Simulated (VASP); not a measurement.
# ScAlN2 (P3m1) in VASP: G0W0 quasiparticle levels with PBE

Aim: the G0W0 quasiparticle levels of ScAlN2 with PBE.

Everything below comes from runs of VASP 6.6.1. Logs are shortened: lines on timing, memory, paths and dates and some standing lists are left out, and cuts for length are marked.

## 1. The cell of the first run

Symmetry: P3m1, No. 156, trigonal system. The conventional cell has a = 3.322 Å, b = 3.322 Å, c = 5.167 Å, α = 90.00°, β = 90.00°, γ = 120.00°. Al (site symmetry 3m) has 4 N at 1.88 to 1.98 Å within 2.5 Å. Sc (site symmetry 3m) has 4 N at 2.02 to 2.16 Å within 2.7 Å. Within 2.5 Å of N (site symmetry 3m) lie 1 Al at 1.88 Å and 3 Sc at 2.02 Å. N (site symmetry 3m) has 3 Al at 1.98 Å and 1 Sc at 2.16 Å within 2.6 Å.

## 2. G0W0 quasiparticle levels, PBE

POSCAR

```
ScAlN2
1.0
    3.3222976056      0.0000000000      0.0000000000
   -1.6611488028      2.8771941254      0.0000000000
    0.0000000000      0.0000000000      5.1666431254
Al Sc N
1 1 2
Direct
    0.3333333333      0.6666666667     -0.0010057898
    0.6666666667      0.3333333333      0.4856997084
    0.3333333333      0.6666666667      0.3620601103
    0.6666666667      0.3333333333      0.9032459711
```

INCAR.step1

```
PREC = Accurate ; ENCUT = 500
EDIFF = 1E-8 ; ISMEAR = 0
SIGMA = 0.01 ; LREAL = False
LASPH = True ; NELM = 100
ALGO = Normal ; LWAVE = True
LCHARG = False ; GGA = PE
```

INCAR.step2

```
PREC = Accurate ; ENCUT = 500
EDIFF = 1E-8 ; ISMEAR = 0
SIGMA = 0.01 ; LREAL = False
LASPH = True ; NELM = 1
ALGO = Exact ; LWAVE = True
LCHARG = False ; GGA = PE
NBANDS = 159 ; LOPTICS = True
ISTART = 1
```

INCAR.step3

```
PREC = Accurate ; ENCUT = 500
EDIFF = 1E-8 ; ISMEAR = 0
SIGMA = 0.01 ; LREAL = False
LASPH = True ; ALGO = EVGW0
LWAVE = False ; LCHARG = False
GGA = PE ; NELMGW = 1
NBANDS = 159 ; ENCUTGW = 120.0
NOMEGA = 96 ; PRECFOCK = Fast
ISTART = 1 ; NBANDSGW = 20
OMEGAMAX = 20
```

KPOINTS

```
regular mesh
0
Gamma
  6 6 4
```

Potentials or basis: VASP PAW PBE potentials, release 64 (Al_GW, Sc_sv_GW, N_GW).

Launch:

```
> cat potpaw_PBE.64/Al_GW/POTCAR potpaw_PBE.64/Sc_sv_GW/POTCAR potpaw_PBE.64/N_GW/POTCAR > POTCAR
> cp INCAR.step1 INCAR
> mpirun -np 1 vasp_std > vasp.out
> cp INCAR.step2 INCAR
> mpirun -np 1 vasp_std > vasp.out
> cp INCAR.step3 INCAR
> mpirun -np 1 vasp_std > vasp.out
```

OUTCAR:

```text
PREC = Accurate
   ENCUT = 500
   EDIFF = 1E-8
   ISMEAR = 0
   LREAL = False
   LASPH = True
   GGA = PE
   NELMGW = 1
   ENCUTGW = 120.0
   PRECFOCK = Fast
   ISTART = 1

 ion  position               nearest neighbor table
   1  0.333  0.667  0.999-   3 1.88   4 1.98   4 1.98   4 1.98
   2  0.667  0.333  0.486-   3 2.02   3 2.02   3 2.02   4 2.16
   3  0.333  0.667  0.362-   1 1.88   2 2.02   2 2.02   2 2.02
   4  0.667  0.333  0.903-   1 1.98   1 1.98   1 1.98   2 2.16

  LATTYP: Found a hexagonal cell.
 ALAT       =     3.3222976056
 C/A-ratio  =     1.5551415733

  Lattice vectors:

 A1 = (   3.3222976056,   0.0000000000,   0.0000000000)
 A2 = (  -1.6611488028,   2.8771941254,   0.0000000000)
 A3 = (   0.0000000000,   0.0000000000,   5.1666431254)

Analysis of symmetry for initial positions (statically):
=====================================================================
 Subroutine PRICEL returns:
 Original cell was already a primitive cell.

 Routine SETGRP: Setting up the symmetry group for a
 hexagonal supercell.

 Subroutine GETGRP returns: Found  6 space group operations
 (whereof  6 operations were pure point group operations)
 out of a pool of 24 trial point group operations.

The static configuration has the point symmetry C_3v.

Analysis of symmetry for dynamics (positions and initial velocities):
=====================================================================
 Subroutine PRICEL returns:
 Original cell was already a primitive cell.

 Routine SETGRP: Setting up the symmetry group for a
 hexagonal supercell.

 Subroutine GETGRP returns: Found  6 space group operations
 (whereof  6 operations were pure point group operations)
 out of a pool of 24 trial point group operations.

The dynamic configuration has the point symmetry C_3v.

 Subroutine INISYM returns: Found  6 space group operations
 (whereof  6 operations are pure point group operations),
 and found     1 'primitive' translations

----------------------------------------------------------------------------------------

                                     Primitive cell

  volume of cell :      49.3874

  direct lattice vectors                    reciprocal lattice vectors
     3.322297606  0.000000000  0.000000000     0.300996515  0.173780419  0.000000000
    -1.661148803  2.877194125  0.000000000     0.000000000  0.347560838  0.000000000
     0.000000000  0.000000000  5.166643125     0.000000000  0.000000000  0.193549269

  length of vectors
     3.322297606  3.322297606  5.166643125     0.347560838  0.347560838  0.193549269

  position of ions in fractional coordinates (direct lattice)
     0.333333333  0.666666667  0.998994210
     0.666666667  0.333333333  0.485699708
     0.333333333  0.666666667  0.362060110
     0.666666667  0.333333333  0.903245971

  ion indices of the primitive-cell ions
   primitive index   ion index
                 1           1
                 2           2
                 3           3
                 4           4

----------------------------------------------------------------------------------------

 KPOINTS: regular mesh

Automatic generation of k-mesh.
 Grid dimensions read from file:
 generate k-points for:    6    6    4

 Generating k-lattice:

  Cartesian coordinates                     Fractional coordinates (reciprocal lattice)
     0.050166086  0.028963403  0.000000000     0.166666667  0.000000000  0.000000000
     0.000000000  0.057926806  0.000000000     0.000000000  0.166666667  0.000000000
     0.000000000  0.000000000  0.048387317     0.000000000  0.000000000  0.250000000

  Length of vectors
     0.057926806  0.057926806  0.048387317

  Shift w.r.t. Gamma in fractional coordinates (k-lattice)
     0.000000000  0.000000000  0.000000000

 Subroutine IBZKPT returns following result:
 ===========================================

 Found     24 irreducible k-points:

 Following reciprocal coordinates:
            Coordinates               Weight
  0.000000  0.000000  0.000000      1.000000
  0.166667 -0.000000  0.000000      6.000000
  0.333333 -0.000000  0.000000      6.000000
  0.500000 -0.000000  0.000000      3.000000
  0.166667  0.166667  0.000000      6.000000
  0.333333  0.166667  0.000000     12.000000
[... 16 lines left out ...]
  0.333333  0.166667  0.500000     12.000000
  0.333333  0.333333  0.500000      2.000000
   k-points           NKPTS =     24   k-points in BZ     NKDIM =    144   number of bands    NBANDS=    159
   number of dos      NEDOS =    301   number of ions     NIONS =      4
   total plane-waves  NPLWV =  23040
   dimension x,y,z NGX =    24 NGY =   24 NGZ =   40
   dimension x,y,z NGXF=    48 NGYF=   48 NGZF=   80
   ions per type =               1   1   2
   NGX,Y,Z   is equivalent  to a cutoff of  12.01, 12.01, 12.87 a.u.
   NGXF,Y,Z  is equivalent  to a cutoff of  24.02, 24.02, 25.74 a.u.
 SYSTEM =  unknown system
   PREC   = accura    normal or accurate (medium, high low for compatibility)
   ISTART =      1    job   : 0-new  1-cont  2-samecut
   ICHARG =      0    charge: 1-file 2-atom 10-const
   ISPIN  =      1    spin polarized calculation?
   LNONCOLLINEAR =      F non collinear calculations
   LSORBIT =      F    spin-orbit coupling
   LASPH  =      T    aspherical Exc in radial PAW
   ENCUT  =  500.0 eV  36.75 Ry    6.06 a.u.   6.06  6.06  9.42*2*pi/ulx,y,z
   NELM   =     60;   NELMIN=  2; NELMDL=  0     # of ELM steps
   EDIFF  = 0.1E-07   stopping-criterion for ELM
   LREAL  =      F    real-space projection
   EDIFFG = 0.1E-06   stopping-criterion for IOM
   NSW    =      0    number of steps for IOM
   IBRION =     -1    ionic relax: 0-MD 1-quasi-New 2-CG
   NFREE  =      0    steps in history (QN), initial steepest desc. (CG)
   ISIF   =      0    stress and relaxation
   ISYM   =      3    0-nonsym 1-usesym 2-fastsym
   POTIM  = 0.5000    time-step for ionic-motion
   TEBEG  =    0.0;   TEEND  =   0.0 temperature during run
   PSTRESS=    0.0 pullay stress
   NELECT =      24.0000    total number of electrons
   NUPDOWN=      -1.0000    fix difference up-down
   EMIN   =  10.00;   EMAX   =-10.00  energy-range for DOS
   EFERMI =   0.00;   METHOD = LEGACY
   ISMEAR =     0;   SIGMA  =   0.01  broadening in eV -4-tet -1-fermi 0-gaus
   EFERMI_NEDOS =   21; number of points for ismear=-14 and -15
   IALGO  =     38    algorithm
   IMIX   =      4    mixing-type and parameters
     AMIX     =   0.40;   BMIX     =  1.00
     AMIX_MAG =   1.60;   BMIX_MAG =  1.00
  volume/ion in A,a.u.               =      12.35        83.32
  Fermi-wavevector in a.u.,A,eV,Ry     =   1.287083  2.432234 22.539172  1.656582
  Thomas-Fermi vector in A             =   2.419119
   LORBIT       =      0    0 simple, 1 ext, 2 COOP (PROOUT), +10 PAW based schemes
   GGA     = PE    functional components
   LHFCALC =     T    Hartree Fock is set to
   PRECFOCK=fast      Normal, Fast or Accurate (Low or Medium for compatibility)
   ENCUT4O =  -1.0   cutoff for four orbital integrals eV
   NKREDX  =     1    reduce k-point grid by
   NKREDY  =     1    reduce k-point grid by
   NKREDZ  =     1    reduce k-point grid by
   AEXX    =    1.0000 exact exchange contribution
   HFSCREEN=    0.0000 screening length (either q_TF or 0.3 A-1)
   HFSCREENC=   0.0000 screening length for correlation (either q_TF or 0.3 A-1)
   ENCUTFOCK=  -1.0 apply spherical cutoff to Coloumb kernel
   IVDW    =     0    specifies the selected vdW correction
   LEPSILON=     F    determine dielectric tensor
   LRPA    =     F    only Hartree local field effects (RPA)
   LRPAFORCE           =     F    calculate RPA forces
   ENCUTGW             = 120.0    cutoff for response function in eV
   ENCUTGWSOFT         =  96.0    soft cutoff for Coulomb kernel in GW response function in eV
   ENCUTLF             =  -1.0    cutoff for local field effects
   NELMGW              =     1    number of iterations in solving QP/BSE equation
   NELMHF              =     1    number of iterations in the inner HF iteration
   NKREDLFX            =     1    NKREDLFY  =   1   NKREDLFZ  =   1
 non-spin polarized calculation
 Gauss-broadening in eV      SIGMA  =   0.01
  energy-cutoff  :      500.00
  volume of cell :       49.39
 maximum number of plane-waves:      1272
  NGX = 14; NGY = 14; NGZ = 24
   NGX = 13   NGY = 13   NGZ = 19
 maximum number of plane-waves:       156
 NGX is ok and might be reduce to    14

 QP shifts <psi_nk| G(iteration)W_0 |psi_nk>: iteration 1
 for sc-GW calculations column KS-energies equals QP-energies in previous step
 and V_xc(KS)=  KS-energies - (<T + V_ion + V_H > + <T+V_H+V_ion>^1  + <V_x>^1)

 k-point   1 :       0.0000    0.0000    0.0000
  band No.  KS-energies  QP-energies   sigma(KS)   V_xc(KS)     V^pw_x(r,r')   Z            occupation Imag(sigma)

      1     -41.9203     -43.0921     -24.9025     -22.9340     -38.2072       0.5953       2.0000       0.9586
      2     -20.6932     -21.7862     -23.5337     -21.9020     -31.1566       0.6699       2.0000       0.4386
      3     -20.4904     -21.6235     -23.8665     -22.2054     -31.3894       0.6821       2.0000       0.4380
      4     -20.4904     -21.6235     -23.8665     -22.2054     -31.3894       0.6821       2.0000       0.4380
      5      -8.8275      -9.7888     -16.6623     -15.2087     -24.7847       0.6613       2.0000       0.9681
      6      -6.9824      -8.0036     -18.4755     -17.0298     -26.1553       0.7064       2.0000       0.8985
[... 12 lines left out ...]
     19      13.3082      14.7174     -16.2529     -18.2690      -9.9018       0.6990       0.0000      -0.2296
     20      14.9535      15.6476     -11.6142     -12.5481      -6.1364       0.7431       0.0000      -0.2186

 k-point   2 :       0.1667   -0.0000    0.0000
  band No.  KS-energies  QP-energies   sigma(KS)   V_xc(KS)     V^pw_x(r,r')   Z            occupation Imag(sigma)

      1     -41.9093     -43.0831     -24.9092     -22.9451     -38.2139       0.5976       2.0000       0.9622
      2     -20.6857     -21.7763     -23.5496     -21.9246     -31.1910       0.6712       2.0000       0.4447
      3     -20.5964     -21.7198     -23.7199     -22.0662     -31.3105       0.6794       2.0000       0.4680
      4     -20.5136     -21.6490     -23.8441     -22.1795     -31.3804       0.6821       2.0000       0.4515
      5      -8.5539      -9.5222     -16.8690     -15.4176     -24.9090       0.6671       2.0000       0.9509
      6      -6.8743      -7.8940     -18.5947     -17.1616     -26.2353       0.7115       2.0000       0.8998
[... 12 lines left out ...]
     19      13.5773      14.3721     -11.3608     -12.4195      -5.9743       0.7507       0.0000      -0.1432
     20      14.4145      15.0542     -10.6441     -11.4783      -5.3917       0.7669       0.0000      -0.1647
[... 486 lines left out ...]
      3     -20.6366     -21.7691     -23.6904     -22.0239     -31.2949       0.6796       2.0000       0.4919
      4     -20.6258     -21.7412     -23.6452     -22.0039     -31.2205       0.6796       2.0000       0.4313
      5      -7.3028      -8.2654     -17.9541     -16.5514     -25.6988       0.6862       2.0000       0.8564
      6      -6.8027      -7.8283     -18.7263     -17.3142     -26.2999       0.7263       2.0000       0.9299
[... 12 lines left out ...]
     19      13.8397      14.7697     -12.4182     -13.6868      -6.8413       0.7331       0.0000      -0.1547
     20      14.9967      15.9800     -12.5465     -13.8761      -6.9042       0.7396       0.0000      -0.1931

 k-point  24 :       0.3333    0.3333    0.5000
  band No.  KS-energies  QP-energies   sigma(KS)   V_xc(KS)     V^pw_x(r,r')   Z            occupation Imag(sigma)

      1     -41.8708     -43.0536     -24.9328     -22.9847     -38.2381       0.6071       2.0000       0.9734
      2     -20.8664     -21.9089     -23.3521     -21.7796     -31.2594       0.6630       2.0000       0.5765
      3     -20.7244     -21.8777     -23.6099     -21.9193     -31.2460       0.6822       2.0000       0.5386
      4     -20.6200     -21.7354     -23.6369     -22.0042     -31.2047       0.6832       2.0000       0.4123
      5      -7.1016      -8.0485     -18.1302     -16.7424     -25.8726       0.6824       2.0000       0.8278
      6      -6.7682      -7.8010     -18.8013     -17.3982     -26.3350       0.7361       2.0000       0.9496
[... 12 lines left out ...]
     19      13.5023      14.4145     -12.0381     -13.2846      -6.2744       0.7318       0.0000      -0.1516
     20      15.7075      16.7941     -12.6812     -14.1456      -7.0709       0.7420       0.0000      -0.1803
```

Run time: 63 min. Hardware: 1 thread of Intel Xeon 6975P-C (Granite Rapids), shared host; peak memory 1 GiB.

What came out:

```
Quasiparticle gap                                   : 4.09 eV
Least direct quasiparticle gap                      : 4.49 eV
Band gap of the starting levels on the mesh         : 3.21 eV
Least direct gap of the starting levels on the mesh : 3.21 eV
```

Caveat: the k points lie up to 0.36 Å⁻¹ apart; bands, screening cutoff and mesh are small and nothing is extrapolated, so the quasiparticle values aren't converged.
